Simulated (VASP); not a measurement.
Here is a VASP 6.6.1 calculation.

The input INCAR:

```
PREC     = Accurate       # precision mode
ENCUT    = 520            # plane-wave cutoff, eV
EDIFF    = 1E-6           # SCF threshold, eV
ISMEAR   = -1             # smearing method
SIGMA    = 0.05           # smearing width, eV
LREAL    = False          # projectors in reciprocal space
LASPH    = True           # aspherical terms in the spheres
NELM     = 100            # most SCF steps
ALGO     = Normal         # electronic algorithm
ISIF     = 2              # what is computed and relaxed
LWAVE    = False          # write WAVECAR
LCHARG   = False          # write CHGCAR
GGA      = PE             # functional
NBANDS   = 12             # bands
```

KPOINTS

```
Automatic mesh
0
Gamma
  15 15 15
```

The input POSCAR:

```
In
1.0
   -1.8308774052      1.8308774052      1.9071639637
    1.8308774052     -1.8308774052      1.9071639637
    1.8308774052      1.8308774052     -1.9071639637
In
1
Direct
    0.0000000000      0.0000000000      0.0000000000
```

Potentials or basis: VASP PAW PBE potentials, release 64 (In_d).

Launch:

```console
$ cat potpaw_PBE.64/In_d/POTCAR > POTCAR
$ mpirun -np 1 vasp_std > vasp.out
```

Task: Estimate the pressure.

Result: 3.4 GPa.

Stress tensor (GPa, compression positive):
```
3.26 0.00 0.00
0.00 3.26 0.00
0.00 0.00 3.74
```

Caveat: the cell differs from its parent crystal (x and y stretched by -4 %, z held).

Timing: the PBE single point behind this took 22 s (wall time) on one MPI rank of Intel Xeon Platinum 8559C (Emerald Rapids). The host was shared with other jobs, which can slow a run.
